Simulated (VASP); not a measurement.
# Si6C (F-43m) in VASP: relaxation of cell and atoms with PBE

Aim: the relaxation of cell and atoms of Si6C with PBE.

Everything below comes from runs of VASP 6.6.1. Logs are shortened: lines on timing, memory, paths and dates and some standing lists are left out, and cuts for length are marked.

## (1) The cell of the first run

It takes space group F-43m (No. 216, cubic). Conventional cell: a = 7.399 Å, b = 7.399 Å, c = 7.399 Å, α = 90.00°, β = 90.00°, γ = 90.00°. Within 2.5 Å of Si (site symmetry 2mm) lie 4 Si at 1.90 Å. Within 3.5 Å of C (site symmetry -43m) lie 12 Si at 2.66 Å.

The cell was generated, and may not be a known phase.

## (2) Relaxation of cell and atoms, PBE

INCAR reads:

```
SYSTEM = Si6C
PREC     = Accurate       ! precision mode
ENCUT    = 600            ! plane-wave cutoff, eV
EDIFF    = 1E-7           ! SCF threshold, eV
ISMEAR   = 0              ! smearing method
SIGMA    = 0.2            ! smearing width, eV
LREAL    = .FALSE.        ! projectors in reciprocal space
LASPH    = .TRUE.         ! aspherical terms in the spheres
NELM     = 120            ! most SCF steps
ALGO     = Normal         ! electronic algorithm
ISIF     = 3              ! what is computed and relaxed
LWAVE    = .FALSE.        ! write WAVECAR
LCHARG   = .FALSE.        ! write CHGCAR
GGA      = PE             ! functional
IBRION   = 2              ! ionic algorithm
NSW      = 36             ! ionic steps
EDIFFG   = -0.08          ! ionic threshold
GGA_COMPAT= .FALSE.      
NELMIN   = 4
```

KPOINTS reads:

```
Automatic mesh
0
G
  4 4 4
  0 0 0
```

POSCAR reads:

```
Si6C
1.0
    0.0000000000      3.6997205400      3.6997205400
    3.6997205400      0.0000000000      3.6997205400
    3.6997205400      3.6997205400      0.0000000000
Si C
6 1
Direct
    0.0683473200      0.4316526800      0.4316526800
    0.4316526800      0.0683473200      0.0683473200
    0.4316526800      0.0683473200      0.4316526800
    0.0683473200      0.4316526800      0.0683473200
    0.4316526800      0.4316526800      0.0683473200
    0.0683473200      0.0683473200      0.4316526800
    0.5000000000      0.5000000000      0.5000000000
```

Potentials or basis: VASP PAW PBE potentials, release 64 (Si, C).

The run is started by

```
$ cat potpaw_PBE.64/Si/POTCAR potpaw_PBE.64/C/POTCAR > POTCAR
$ mpirun -np 1 vasp_std > vasp.out
```

OUTCAR:

```text
SYSTEM = Si6C
   PREC = Accurate
   ENCUT = 600
   EDIFF = 1E-7
   ISMEAR = 0
   LREAL = .FALSE.
   LASPH = .TRUE.
   NELM = 120
   ISIF = 3
   GGA = PE
   IBRION = 2
   NSW = 36
   EDIFFG = -0.08
   NELMIN = 4

 ion  position               nearest neighbor table
   1  0.068  0.432  0.432-   3 1.90   4 1.90   5 1.90   6 1.90   2 2.69
   2  0.432  0.068  0.068-   3 1.90   4 1.90   5 1.90   6 1.90   1 2.69
   3  0.432  0.068  0.432-   1 1.90   2 1.90   5 1.90   6 1.90   4 2.69
   4  0.068  0.432  0.068-   1 1.90   2 1.90   5 1.90   6 1.90   3 2.69
   5  0.432  0.432  0.068-   1 1.90   2 1.90   3 1.90   4 1.90   6 2.69
   6  0.068  0.068  0.432-   1 1.90   2 1.90   3 1.90   4 1.90   5 2.69
   7  0.500  0.500  0.500-

  LATTYP: Found a face centered cubic cell.
 ALAT       =     7.3994410800

  Lattice vectors:

 A1 = (   0.0000000000,   3.6997205400,   3.6997205400)
 A2 = (   3.6997205400,   0.0000000000,   3.6997205400)
 A3 = (   3.6997205400,   3.6997205400,   0.0000000000)

Analysis of symmetry for initial positions (statically):
=====================================================================
 Subroutine PRICEL returns:
 Original cell was already a primitive cell.

 Routine SETGRP: Setting up the symmetry group for a
 face centered cubic supercell.

 Subroutine GETGRP returns: Found 24 space group operations
 (whereof 24 operations were pure point group operations)
 out of a pool of 48 trial point group operations.

The static configuration has the point symmetry T_d .

Analysis of symmetry for dynamics (positions and initial velocities):
=====================================================================
 Subroutine PRICEL returns:
 Original cell was already a primitive cell.

 Routine SETGRP: Setting up the symmetry group for a
 face centered cubic supercell.

 Subroutine GETGRP returns: Found 24 space group operations
 (whereof 24 operations were pure point group operations)
 out of a pool of 48 trial point group operations.

The dynamic configuration has the point symmetry T_d .

 Subroutine INISYM returns: Found 24 space group operations
 (whereof 24 operations are pure point group operations),
 and found     1 'primitive' translations

----------------------------------------------------------------------------------------

                                     Primitive cell

  volume of cell :     101.2830

  direct lattice vectors                    reciprocal lattice vectors
     0.000000000  3.699720540  3.699720540    -0.135145343  0.135145343  0.135145343
     3.699720540  0.000000000  3.699720540     0.135145343 -0.135145343  0.135145343
     3.699720540  3.699720540  0.000000000     0.135145343  0.135145343 -0.135145343

  length of vectors
     5.232194965  5.232194965  5.232194965     0.234078600  0.234078600  0.234078600

  position of ions in fractional coordinates (direct lattice)
     0.068347320  0.431652680  0.431652680
     0.431652680  0.068347320  0.068347320
     0.431652680  0.068347320  0.431652680
     0.068347320  0.431652680  0.068347320
     0.431652680  0.431652680  0.068347320
     0.068347320  0.068347320  0.431652680
     0.500000000  0.500000000  0.500000000

  ion indices of the primitive-cell ions
   primitive index   ion index
                 1           1
                 2           2
                 3           3
                 4           4
                 5           5
                 6           6
                 7           7

----------------------------------------------------------------------------------------

 KPOINTS: Automatic mesh

Automatic generation of k-mesh.
 Grid dimensions read from file:
 generate k-points for:    4    4    4

 Generating k-lattice:

  Cartesian coordinates                     Fractional coordinates (reciprocal lattice)
    -0.033786336  0.033786336  0.033786336     0.250000000  0.000000000  0.000000000
     0.033786336 -0.033786336  0.033786336     0.000000000  0.250000000  0.000000000
     0.033786336  0.033786336 -0.033786336     0.000000000  0.000000000  0.250000000

  Length of vectors
     0.058519650  0.058519650  0.058519650

  Shift w.r.t. Gamma in fractional coordinates (k-lattice)
     0.000000000  0.000000000  0.000000000

 Subroutine IBZKPT returns following result:
 ===========================================

 Found      8 irreducible k-points:

 Following reciprocal coordinates:
            Coordinates               Weight
  0.000000  0.000000  0.000000      1.000000
  0.250000  0.000000  0.000000      8.000000
  0.500000  0.000000  0.000000      4.000000
  0.250000  0.250000  0.000000      6.000000
  0.500000  0.250000  0.000000     24.000000
 -0.250000  0.250000  0.000000     12.000000
  0.500000  0.500000  0.000000      3.000000
 -0.250000  0.500000  0.250000      6.000000
   k-points           NKPTS =      8   k-points in BZ     NKDIM =      8   number of bands    NBANDS=     18
   number of dos      NEDOS =    301   number of ions     NIONS =      7
   total plane-waves  NPLWV =  74088
   dimension x,y,z NGX =    42 NGY =   42 NGZ =   42
   dimension x,y,z NGXF=    84 NGYF=   84 NGZF=   84
   ions per type =               6   1
   NGX,Y,Z   is equivalent  to a cutoff of  13.34, 13.34, 13.34 a.u.
   NGXF,Y,Z  is equivalent  to a cutoff of  26.69, 26.69, 26.69 a.u.
 SYSTEM =  Si6C
   PREC   = accura    normal or accurate (medium, high low for compatibility)
   ISTART =      0    job   : 0-new  1-cont  2-samecut
   ICHARG =      2    charge: 1-file 2-atom 10-const
   ISPIN  =      1    spin polarized calculation?
   LNONCOLLINEAR =      F non collinear calculations
   LSORBIT =      F    spin-orbit coupling
   LASPH  =      T    aspherical Exc in radial PAW
   ENCUT  =  600.0 eV  44.10 Ry    6.64 a.u.  10.45 10.45 10.45*2*pi/ulx,y,z
   NELM   =    120;   NELMIN=  4; NELMDL= -5     # of ELM steps
   EDIFF  = 0.1E-06   stopping-criterion for ELM
   LREAL  =      F    real-space projection
   EDIFFG = -.8E-01   stopping-criterion for IOM
   NSW    =     36    number of steps for IOM
   IBRION =      2    ionic relax: 0-MD 1-quasi-New 2-CG
   NFREE  =      1    steps in history (QN), initial steepest desc. (CG)
   ISIF   =      3    stress and relaxation
   ISYM   =      2    0-nonsym 1-usesym 2-fastsym
   POTIM  = 0.5000    time-step for ionic-motion
   TEBEG  =    0.0;   TEEND  =   0.0 temperature during run
   PSTRESS=    0.0 pullay stress
   NELECT =      28.0000    total number of electrons
   NUPDOWN=      -1.0000    fix difference up-down
   EMIN   =  10.00;   EMAX   =-10.00  energy-range for DOS
   EFERMI =   0.00;   METHOD = LEGACY
   ISMEAR =     0;   SIGMA  =   0.20  broadening in eV -4-tet -1-fermi 0-gaus
   EFERMI_NEDOS =   21; number of points for ismear=-14 and -15
   IALGO  =     38    algorithm
   IMIX   =      4    mixing-type and parameters
     AMIX     =   0.40;   BMIX     =  1.00
     AMIX_MAG =   1.60;   BMIX_MAG =  1.00
  volume/ion in A,a.u.               =      14.47        97.64
  Fermi-wavevector in a.u.,A,eV,Ry     =   1.066470  2.015336 15.474695  1.137358
  Thomas-Fermi vector in A             =   2.202055
   LORBIT       =      0    0 simple, 1 ext, 2 COOP (PROOUT), +10 PAW based schemes
   GGA     = PE    functional components
   LHFCALC =     F    Hartree Fock is set to
   AEXX    =    0.0000 exact exchange contribution
   IVDW    =     0    specifies the selected vdW correction
   LEPSILON=     F    determine dielectric tensor
   LRPA    =     F    only Hartree local field effects (RPA)
 conjugate gradient relaxation of ions
 non-spin polarized calculation
 Gauss-broadening in eV      SIGMA  =   0.20
  energy-cutoff  :      600.00
  volume of cell :      101.28
 maximum number of plane-waves:      3399
 NGX is ok and might be reduce to    42

--------------------------------------- Ionic step        1  -------------------------------------------

 number of electron      28.0000000 magnetization

 Free energy of the ion-electron system (eV)
  ---------------------------------------------------
  ext. energy  EPLUGINS =         0.00000000
  ---------------------------------------------------
  free energy    TOTEN  =       -11.44845854 eV

  energy without entropy =      -11.33650296  energy(sigma->0) =      -11.39248075

------------------------ aborting loop because EDIFF is reached ----------------------------------------

  FORCE on cell =-STRESS in cart. coord.  units (eV):
  Direction    XX          YY          ZZ          XY          YZ          ZX
  --------------------------------------------------------------------------------------
  -------------------------------------------------------------------------------------
  Total       61.0143254     61.0143254     61.0143254      0.0000000      0.0000000      0.0000000
  in kB      965.1740546    965.1740546    965.1740546      0.0000000      0.0000000      0.0000000
  external PRESSURE =     965.1740546 kB  Pullay stress =       0.0000000 kB
[... 617 lines left out ...]
      2      -4.3398      2.00000
      3      -3.1760      2.00000
      4      -2.2391      2.00000
      5      -0.1627      2.00000
      6       0.5041      2.00000
[... 10 lines left out ...]
     17       7.8178      0.00000
     18       8.5704      0.00000

[... ionic steps 4 to 14 ...]

--------------------------------------- Ionic step       15  -------------------------------------------

 number of electron      28.0000002 magnetization

------------------------ aborting loop because EDIFF is reached ----------------------------------------

  FORCE on cell =-STRESS in cart. coord.  units (eV):
  Direction    XX          YY          ZZ          XY          YZ          ZX
  --------------------------------------------------------------------------------------
  -------------------------------------------------------------------------------------
  Total        0.6050575      0.6050575      0.6050575     -0.0000000      0.0000000      0.0000000
  in kB        9.9158110      9.9158110      9.9158110     -0.0000000      0.0000000      0.0000000
  external PRESSURE =       9.9158110 kB  Pullay stress =       0.0000000 kB
[... 67 lines left out ...]
  energy  without entropy=      -34.7437598367  energy(sigma->0) =      -34.77315617

--------------------------------------- Ionic step       17  -------------------------------------------

 number of electron      28.0000001 magnetization

 Free energy of the ion-electron system (eV)
  ---------------------------------------------------
  ext. energy  EPLUGINS =         0.00000000
  ---------------------------------------------------
  free energy    TOTEN  =       -34.80689550 eV

  energy without entropy =      -34.74427890  energy(sigma->0) =      -34.77558720

 E-fermi :   9.2883     XC(G=0): -10.9768

 val. band max:        9.2550806448   @ k =  -0.2500   0.5000   0.2500
 cond. band min:       9.5391453017   @ k =   0.5000   0.2500   0.0000
 fundamental gap:      0.2840646569
 Fermi energy:         9.2883279938

 k-point     1 :       0.0000    0.0000    0.0000
  band No.  band energies     occupation
      1      -5.5604      2.00000
      2       0.5648      2.00000
      3       1.4796      2.00000
      4       2.0255      2.00000
      5       2.0255      2.00000
      6       2.0255      2.00000
[... 191 lines left out ...]
  FREE ENERGIE OF THE ION-ELECTRON SYSTEM (eV)
  ---------------------------------------------------
  free  energy   TOTEN  =       -34.8068955006 eV

  energy  without entropy=      -34.7442789043  energy(sigma->0) =      -34.77558720

 reached required accuracy - stopping structural energy minimisation
```

Wall time 8 min (1 thread of Intel Xeon (Emerald Rapids), shared host); peak memory 0.26 GiB.

What came out:

- Free energy: -34.8069 eV
- Relaxed volume: 14.13 Å³/atom
- Relaxed cell: a = 5.191 Å, b = 5.191 Å, c = 5.191 Å, α = 60.00°, β = 60.00°, γ = 60.00°
- Space group after relaxing (to 0.1 Å): Fm-3m (No. 225)
- Energy gained by relaxing: 3336.9 meV/atom
- Ionic steps: 17
- Pressure after relaxing: -0.1 GPa
- Largest force after relaxing: 0.018 eV/Å
- Band gap on the k mesh: zero (bands 14 and 15 overlap by 0.10 eV)

Forces in eV/Å, atoms in the order of the input:
```
Si   0.018  0.000  0.000
Si  -0.018  0.000  0.000
Si   0.000  0.018  0.000
Si   0.000 -0.018  0.000
Si   0.000  0.000  0.018
Si   0.000  0.000 -0.018
C    0.000  0.000  0.000
```

Step by step:
| step | energy change (eV) | largest force (eV/Å) | pressure (GPa) | volume (Å³) |
| --- | --- | --- | --- | --- |
| 1 | 0.0000 | 24.2958 | 96.52 | 101.28 |
| 2 | -15.0698 | 1.3509 | 0.46 | 290.31 |
| 3 | -15.3243 | 0.8557 | -0.53 | 281.90 |
| 4 | -15.4923 | 0.5045 | -1.31 | 275.07 |
| 5 | -16.2329 | 0.8243 | -6.50 | 225.85 |
| 6 | -19.3090 | 0.2254 | -14.96 | 155.34 |
| 7 | -21.8813 | 0.3130 | -12.45 | 126.39 |
| 8 | -21.9275 | 2.0122 | -2.65 | 113.37 |
| 9 | -22.1428 | 0.8580 | -9.10 | 120.24 |
| 10 | -22.1520 | 1.0782 | -7.84 | 118.56 |
| 11 | -22.1528 | 1.0275 | -8.13 | 118.92 |
| 12 | -22.9052 | 1.0388 | -4.74 | 107.76 |
| 13 | -23.2727 | 0.5601 | 4.02 | 95.16 |
| 14 | -23.2776 | 0.6555 | 2.65 | 96.51 |
| 15 | -23.3519 | 0.1509 | 0.99 | 97.76 |
| 16 | -23.3541 | 0.0367 | 1.16 | 97.58 |
| 17 | -23.3584 | 0.0183 | -0.14 | 98.93 |

Final structure:
```
CELL_PARAMETERS angstrom
0.00000 3.67084 3.67084
3.67084 0.00000 3.67084
3.67084 3.67084 0.00000
ATOMIC_POSITIONS crystal
Si 0.00014 0.49986 0.49986
Si 0.49986 0.00014 0.00014
Si 0.49986 0.00014 0.49986
Si 0.00014 0.49986 0.00014
Si 0.49986 0.49986 0.00014
Si 0.00014 0.00014 0.49986
C 0.50000 0.50000 0.50000
```

Caveat: the k points lie up to 0.37 Å⁻¹ apart in the final cell; semilocal functionals underestimate gaps, and a narrow one can read as zero.

The gap in the log of VASP goes by the Fermi energy; the results here count the filled bands.